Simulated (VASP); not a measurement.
# LaNiF6 (R-3m) in VASP: single point with r2SCAN

Aim: the single point of LaNiF6 with r2SCAN.

All numbers are computed with VASP 6.6.1; they aren't measurements. Logs are shortened: lines on timing, memory, paths and dates and some standing lists are left out, and cuts for length are marked.

**1. The cell of the first run**

It takes space group R-3m (No. 166, trigonal). The conventional cell has a = 7.146 Å, b = 7.146 Å, c = 6.724 Å, α = 90.00°, β = 90.00°, γ = 120.00°. La (site symmetry -3m) has 12 F at 2.64 to 2.75 Å and 2 Ni at 3.36 Å within 3.5 Å. Ni (site symmetry -3m) has 6 F at 1.82 Å within 2.4 Å. Within 2.4 Å of F (site symmetry m) lie 1 Ni at 1.82 Å.

**2. Single point, r2SCAN**

File POSCAR:

```
LaNiF6
1.0
    3.5732410000      2.0630140000      2.2414030000
   -3.5732410000      2.0630140000      2.2414030000
    0.0000000000     -4.1260270000      2.2414030000
La Ni F
1 1 6
Direct
    0.5000000000      0.5000000000      0.5000000000
    0.0000000000      0.0000000000      0.0000000000
    0.2760000000      0.9160000000      0.2760000000
    0.2760000000      0.2760000000      0.9160000000
    0.9160000000      0.2760000000      0.2760000000
    0.7240000000      0.0840000000      0.7240000000
    0.0840000000      0.7240000000      0.7240000000
    0.7240000000      0.7240000000      0.0840000000
```

File INCAR.step1:

```
ALGO     = Normal         # electronic algorithm
EDIFF    = 1E-5           # SCF threshold, eV
ENCUT    = 770            # plane-wave cutoff, eV
GGA      = PE             # functional
GGA_COMPAT= False        
ISMEAR   = -1             # smearing method
LASPH    = True           # aspherical terms in the spheres
LCHARG   = False          # write CHGCAR
LMAXMIX  = 6              # l up to which the mixer works
LREAL    = False          # projectors in reciprocal space
LWAVE    = True           # write WAVECAR
NBANDS   = 46             # bands
NELM     = 200            # most SCF steps
PREC     = Accurate       # precision mode
SIGMA    = 0.025          # smearing width, eV
```

File INCAR.step2:

```
ALGO     = Normal         # electronic algorithm
EDIFF    = 1E-6           # SCF threshold, eV
ENCUT    = 770            # plane-wave cutoff, eV
GGA_COMPAT= False        
ISIF     = 2              # what is computed and relaxed
ISMEAR   = -1             # smearing method
ISTART   = 1            
LASPH    = True           # aspherical terms in the spheres
LCHARG   = True           # write CHGCAR
LELF     = True           # ELF
LMAXMIX  = 6              # l up to which the mixer works
LMIXTAU  = True         
LREAL    = False          # projectors in reciprocal space
LVHAR    = True         
LWAVE    = False          # write WAVECAR
METAGGA  = R2SCAN         # meta-GGA
NBANDS   = 46             # bands
NELM     = 200            # most SCF steps
PREC     = Accurate       # precision mode
SIGMA    = 0.025          # smearing width, eV
```

File KPOINTS:

```
k-points
0
Gamma
  4 4 4
```

Potentials or basis: VASP PAW PBE potentials, release 64 (La, Ni_sv_GW, F).

Run with:

```
cat potpaw_PBE.64/La/POTCAR potpaw_PBE.64/Ni_sv_GW/POTCAR potpaw_PBE.64/F/POTCAR > POTCAR
cp INCAR.step1 INCAR
mpirun -np 1 vasp_std > vasp.out
cp INCAR.step2 INCAR
mpirun -np 1 vasp_std > vasp.out
```

OUTCAR:

```text
EDIFF = 1E-6
   ENCUT = 770
   ISIF = 2
   ISMEAR = -1
   ISTART = 1
   LASPH = True
   LREAL = False
   METAGGA = R2SCAN
   NELM = 200
   PREC = Accurate

 ion  position               nearest neighbor table
   1  0.500  0.500  0.500-   3 2.64   5 2.64   6 2.64   7 2.64   4 2.64   8 2.64   7 2.75   6 2.75
                             3 2.75   5 2.75   8 2.75   4 2.75
   2  0.000  0.000  0.000-   3 1.82   5 1.82   6 1.82   7 1.82   4 1.82   8 1.82
   3  0.276  0.916  0.276-   2 1.82   1 2.64   1 2.75
   4  0.276  0.276  0.916-   2 1.82   1 2.64   1 2.75
   5  0.916  0.276  0.276-   2 1.82   1 2.64   1 2.75
   6  0.724  0.084  0.724-   2 1.82   1 2.64   1 2.75
   7  0.084  0.724  0.724-   2 1.82   1 2.64   1 2.75
   8  0.724  0.724  0.084-   2 1.82   1 2.64   1 2.75

  LATTYP: Found a trigonal (rhomboedric) cell.
 ALAT       =     4.6955261065
 COS(alpha) =    -0.1582067554

  Lattice vectors:

 A1 = (   3.5732410000,   2.0630140000,   2.2414030000)
 A2 = (  -3.5732410000,   2.0630140000,   2.2414030000)
 A3 = (   0.0000000000,  -4.1260270000,   2.2414030000)

Analysis of symmetry for initial positions (statically):
=====================================================================
 Subroutine PRICEL returns:
 Original cell was already a primitive cell.

 Routine SETGRP: Setting up the symmetry group for a
 trigonal (rhombohedral) supercell.

 Subroutine GETGRP returns: Found 12 space group operations
 (whereof 12 operations were pure point group operations)
 out of a pool of 12 trial point group operations.

The static configuration has the point symmetry D_3d.

Analysis of symmetry for dynamics (positions and initial velocities):
=====================================================================
 Subroutine PRICEL returns:
 Original cell was already a primitive cell.

 Routine SETGRP: Setting up the symmetry group for a
 trigonal (rhombohedral) supercell.

 Subroutine GETGRP returns: Found 12 space group operations
 (whereof 12 operations were pure point group operations)
 out of a pool of 12 trial point group operations.

The dynamic configuration has the point symmetry D_3d.

 Subroutine INISYM returns: Found 12 space group operations
 (whereof 12 operations are pure point group operations),
 and found     1 'primitive' translations

----------------------------------------------------------------------------------------

[... 96 lines left out ...]
   IBRION =     -1    ionic relax: 0-MD 1-quasi-New 2-CG
   NFREE  =      0    steps in history (QN), initial steepest desc. (CG)
   ISIF   =      2    stress and relaxation
   ISYM   =      2    0-nonsym 1-usesym 2-fastsym
   POTIM  = 0.5000    time-step for ionic-motion
   TEBEG  =    0.0;   TEEND  =   0.0 temperature during run
   PSTRESS=    0.0 pullay stress
   NELECT =      71.0000    total number of electrons
   NUPDOWN=      -1.0000    fix difference up-down
   EMIN   =  10.00;   EMAX   =-10.00  energy-range for DOS
   EFERMI =   0.00;   METHOD = LEGACY
   ISMEAR =    -1;   SIGMA  =   0.03  broadening in eV -4-tet -1-fermi 0-gaus
   EFERMI_NEDOS =   21; number of points for ismear=-14 and -15
   IALGO  =     38    algorithm
   IMIX   =      4    mixing-type and parameters
     AMIX     =   0.40;   BMIX     =  1.00
     AMIX_MAG =   1.60;   BMIX_MAG =  1.00
  volume/ion in A,a.u.               =      12.39        83.63
  Fermi-wavevector in a.u.,A,eV,Ry     =   1.464701  2.767884 29.189259  2.145350
  Thomas-Fermi vector in A             =   2.580646
   LORBIT       =      0    0 simple, 1 ext, 2 COOP (PROOUT), +10 PAW based schemes
   METAGGA = R2SCAN    functional components
   LHFCALC =     F    Hartree Fock is set to
   AEXX    =    0.0000 exact exchange contribution
   IVDW    =     0    specifies the selected vdW correction
   LEPSILON=     F    determine dielectric tensor
   LRPA    =     F    only Hartree local field effects (RPA)
 non-spin polarized calculation
  energy-cutoff  :      770.00
  volume of cell :       99.14
 maximum number of plane-waves:      4826
   NGX = 21   NGY = 21   NGZ = 21

 number of electron      71.0000010 magnetization

 Free energy of the ion-electron system (eV)
  ---------------------------------------------------
  ext. energy  EPLUGINS =         0.00000000
  ---------------------------------------------------
  free energy    TOTEN  =       -85.68747977 eV

  energy without entropy =      -85.66902338  energy(sigma->0) =      -85.67825157

 E-fermi :   3.8486     XC(G=0): -10.9703

 val. band max:        3.8331647299   @ k =   0.2500   0.0000   0.0000
 cond. band min:       3.8530192888   @ k =   0.5000   0.5000   0.5000
 fundamental gap:      0.0198545590
 Fermi energy:         3.8485768058

 k-point     1 :       0.0000    0.0000    0.0000
  band No.  band energies     occupation
      1    -104.9423      2.00000
      2     -63.8671      2.00000
      3     -63.8438      2.00000
      4     -63.8437      2.00000
      5     -30.1052      2.00000
      6     -21.6212      2.00000
[... 626 lines left out ...]
     45       8.3424      0.00000
     46       8.3424      0.00000

------------------------ aborting loop because EDIFF is reached ----------------------------------------

  FORCE on cell =-STRESS in cart. coord.  units (eV):
  Direction    XX          YY          ZZ          XY          YZ          ZX
  --------------------------------------------------------------------------------------
  -------------------------------------------------------------------------------------
  Total       -2.2750252     -2.2750297      0.0281674      0.0000000      0.0000000      0.0000000
  in kB      -36.7672532    -36.7673250      0.4552198      0.0000000      0.0000001      0.0000000
  external PRESSURE =     -24.3597861 kB  Pullay stress =       0.0000000 kB

 VOLUME and BASIS-vectors are now :
 -----------------------------------------------------------------------------
  energy-cutoff  :      770.00
  volume of cell :       99.14
      direct lattice vectors                 reciprocal lattice vectors
     3.573241000  2.063014000  2.241403000     0.139928989  0.080787961  0.148716365
    -3.573241000  2.063014000  2.241403000    -0.139928989  0.080787961  0.148716365
     0.000000000 -4.126027000  2.241403000     0.000000000 -0.161575921  0.148716401

 POSITION                                       TOTAL-FORCE (eV/Angst)
 -----------------------------------------------------------------------------------
      0.00000      0.00000      3.36210         0.000000      0.000000      0.000000
      0.00000      0.00000      0.00000         0.000000      0.000000      0.000000
     -2.28687      1.32033      3.29038         0.457238     -0.263987      1.096116
      0.00000     -2.64066      3.29038         0.000000      0.527974      1.096116
      2.28687      1.32033      3.29038        -0.457238     -0.263987      1.096116
      2.28687     -1.32033      3.43383        -0.457238      0.263987     -1.096116
     -2.28687     -1.32033      3.43383         0.457238      0.263987     -1.096116
      0.00000      2.64066      3.43383         0.000000     -0.527974     -1.096116
 -----------------------------------------------------------------------------------
    total drift:                               -0.000000      0.000000     -0.000000

  FREE ENERGIE OF THE ION-ELECTRON SYSTEM (eV)
  ---------------------------------------------------
  free  energy   TOTEN  =       -85.6874797682 eV

  energy  without entropy=      -85.6690233760  energy(sigma->0) =      -85.67825157
```

OSZICAR.step1:

```text
N       E                     dE             d eps       ncg     rms          rms(c)
DAV:   1     0.107515533249E+04    0.10752E+04   -0.43337E+04  1906   0.419E+03
DAV:   2     0.125786726753E+03   -0.94937E+03   -0.87929E+03  1864   0.975E+02
[... 13 lines left out ...]
DAV:  16    -0.439458289817E+02    0.99573E-02   -0.13320E-01  2090   0.462E+00    0.284E-01
DAV:  17    -0.439487072281E+02   -0.28782E-02   -0.19446E-02  2026   0.123E+00    0.243E-01
DAV:  18    -0.439473816345E+02    0.13256E-02   -0.74757E-03  2184   0.406E+00    0.129E-01
DAV:  19    -0.439473398838E+02    0.41751E-04   -0.34184E-03  2146   0.130E+00    0.507E-02
DAV:  20    -0.439473113830E+02    0.28501E-04   -0.39769E-04  1996   0.250E-01    0.270E-02
DAV:  21    -0.439472992660E+02    0.12117E-04   -0.74171E-05  1822   0.191E-01    0.544E-03
DAV:  22    -0.439473004491E+02   -0.11830E-05   -0.25360E-05  1248   0.322E-02
   1 F= -.43947300E+02 E0= -.43938374E+02  d E =-.178526E-01
```

It took 19 min on 1 thread of AMD EPYC, shared host; peak memory 0.34 GiB.

What came out:

* Free energy: -85.6875 eV
* Pressure: -2.4 GPa
* Largest force: 1.217 eV/Å
* Band gap on the k mesh: zero (an odd number of electrons rules out a gap without spin polarisation)

Forces on the atoms (eV/Å):
```
La   0.000  0.000  0.000
Ni   0.000  0.000  0.000
F    0.457 -0.264  1.096
F    0.000  0.528  1.096
F   -0.457 -0.264  1.096
F   -0.457  0.264 -1.096
F    0.457  0.264 -1.096
F    0.000 -0.528 -1.096
```

Caveat: the PAW data sets were made with another functional, which shifts forces and pressure a little; spin-orbit coupling is left out, which moves the levels of the heavy elements; an odd number of electrons without spin polarisation forces a metal; a magnetic or distorted state may lie lower; the run has no spin polarisation; semilocal functionals often make such compounds metallic where correlation or magnetic order opens a gap, which also shifts bond lengths.
